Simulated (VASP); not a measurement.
A run of VASP 6.6.1:

Contents of INCAR:

```
SYSTEM = GaN
  PREC = Accurate
  ENCUT = 520
  EDIFF = 1E-6
  ISMEAR = 0
  SIGMA = 0.01
  LREAL = .FALSE.
  LASPH = .TRUE.
  NELM = 80
  ALGO = Normal
  ISIF = 2
  LWAVE = .FALSE.
  LCHARG = .FALSE.
  GGA = PE
  NBANDS = 16
```

The input KPOINTS:

```
Automatic mesh
0
G
  6 6 6
  0 0 0
```

File POSCAR:

```
GaN
1.0
    0.0000000000      2.2489525411      2.1589944395
    2.2489525411      0.0000000000      2.1589944395
    2.2489525411      2.2489525411      0.0000000000
Ga N
1 1
Direct
    0.0000000000      0.0000000000      0.0000000000
    0.2500000000      0.2500000000      0.2500000000
```

Potentials or basis: VASP PAW PBE potentials, release 64 (Ga_d, N).

Run with:

```console
$ cat potpaw_PBE.64/Ga_d/POTCAR potpaw_PBE.64/N/POTCAR > POTCAR
$ mpirun -np 1 vasp_std > vasp.out
```

Hardware: 1 thread of Intel Xeon 8259CL, with other jobs on the host.

Task: Estimate the wall time of this run.

Result: Wall time 17 s on 1 thread of Intel Xeon 8259CL (shared host), peak memory 0.14 GiB. Counts: scf iterations 13, k points 30.
